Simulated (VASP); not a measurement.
Write the native input for VASP 6.6.1 that does the following.

```
Task                   : single point
Functional             : PBE
Potentials or basis    : VASP PAW PBE potentials, release 64 (Cd, I)
Cutoff                 : 520 eV
k mesh                 : 2 × 2 × 1
Occupations            : fermi-dirac, width 0.1 eV
Spin                   : no spin polarisation
Dipole correction      : no
Further INCAR settings : LREAL = Auto; ALGO = Normal; EDIFF = 1e-06; NBANDS = 118
```

The structure of Cd8I15 (a cell with a defect) lies in POSCAR:

```
Cd8I15
1.0
    4.2210316800      7.3110413400      0.0000000000
   -4.2210340000      7.3110426700      0.0000000000
    0.0000000000      0.0000000000     13.6437640000
Cd I
8 15
Direct
    0.0018030442     -0.0013743773     -0.0004906271
   -0.0095688654      0.0211937445      0.4953876364
    0.0016329499      0.4997483397     -0.0005975624
   -0.0079174192      0.4907158584      0.4968592245
    0.5012474923     -0.0004772422     -0.0068560992
    0.5013137382     -0.0006597505      0.5044282502
    0.5006211337      0.4996476373     -0.0006694634
    0.5177798332      0.4912064388      0.4975749361
    0.1721046101      0.1640749664      0.1253609341
    0.1655063428      0.1665124034      0.6313141300
    0.3326053022      0.3366548380      0.8683731997
    0.1681636563      0.6657947131      0.1274687835
    0.3316413413      0.8321500391      0.3784029832
    0.3328449152      0.3356094577      0.3783170099
    0.3327028171      0.8304759286      0.8686341980
    0.6658017265      0.1640231233      0.1253301508
    0.8325052139      0.3355997326      0.3605567349
    0.6707986241      0.1655064241      0.6314249499
    0.8346659757      0.3327197852      0.8729021552
    0.6656508340      0.6706492433      0.1253362342
    0.8383658808      0.8318120495      0.3783714670
    0.6691225436      0.6643754716      0.6316031265
    0.8389919895      0.8305938229      0.8687097637
```

These files were run (other wordings do the same):

INCAR

```
ALGO = Normal ; EDIFF = 1E-6
ENCUT = 520 ; GGA = PE
ISIF = 2 ; ISMEAR = -1
LASPH = True ; LCHARG = False
LREAL = Auto ; LWAVE = False
NBANDS = 118 ; NELM = 80
PREC = Accurate ; SIGMA = 0.1
```

KPOINTS

```
k-points
0
Gamma
  2 2 1
```

Potentials or basis: VASP PAW PBE potentials, release 64 (Cd, I).

Command:

```console
$ cat potpaw_PBE.64/Cd/POTCAR potpaw_PBE.64/I/POTCAR > POTCAR
$ mpirun -np 1 vasp_std > vasp.out
```

It gave:

```json
{
  "Pressure": "2.0 GPa",
  "Largest force": "0.027 eV/Å",
  "Band gap on the k mesh": "zero (an odd number of electrons rules out a gap without spin polarisation)"
}
```

Caveat: the k points lie up to 0.46 Å⁻¹ apart, too coarse for converged energies and pressures of a metal; spin-orbit coupling is left out, which moves the levels of the heavy elements; an odd number of electrons without spin polarisation forces a metal; a magnetic or distorted state may lie lower.

Run time: 11 min on 1 thread of Intel(R) Xeon(R) Platinum 8488C (Sapphire Rapids) (shared host), peak memory 0.95 GiB.
